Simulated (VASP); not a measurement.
Input of a VASP 6.6.1 run:

File INCAR:

```
ALGO = Normal
EDIFF = 1E-6
EDIFFG = -0.04
ENCUT = 600
GGA = PE
IBRION = 2
ISIF = 3
ISMEAR = 0
LASPH = True
LCHARG = False
LREAL = False
LWAVE = False
NELM = 60
NSW = 90
PREC = Accurate
SIGMA = 0.1
```

The input KPOINTS:

```
k-points
0
Gamma
  4 4 4
```

File POSCAR:

```
Y2Be2Pb
1.0
    4.2193275000      0.0000000000      0.0000000000
    0.0000000000      4.2193275000      0.0000000000
    0.0000000000      0.0000000000      5.7233935300
Y Be Pb
2 2 1
Direct
    0.0000000000      0.5000000000      0.5000000000
    0.5000000000      0.0000000000      0.5000000000
    0.5000000000      0.5000000000      0.2399999900
    0.5000000000      0.5000000000      0.7600000100
    0.0000000000      0.0000000000      0.0000000000
```

Potentials or basis: VASP PAW PBE potentials, release 64 (Y_sv, Be, Pb_d).

The run is started by

```sh
$ cat potpaw_PBE.64/Y_sv/POTCAR potpaw_PBE.64/Be/POTCAR potpaw_PBE.64/Pb_d/POTCAR > POTCAR
$ mpirun -np 1 vasp_std > vasp.out
```

Predict the space group after relaxing (to 0.1 Å).

P4/mmm (No. 123).

Estimate the relaxed volume.

22.85 Å³/atom.

Stress tensor (GPa, compression positive):
```
-0.07  0.00  0.00
 0.00 -0.07  0.00
 0.00  0.00  0.06
```

Caveat: the k points lie up to 0.40 Å⁻¹ apart in the final cell, too coarse for converged energies and pressures of a metal; a cell axis changed by over 15 % at a fixed basis, so the end point is rough.

Timing: the PBE cell relaxation behind this (5 atoms in its input) took 28 min (wall time) on one MPI rank of Intel Xeon Platinum 8259CL (Skylake/Cascade Lake). The host was shared, so the time is rough.
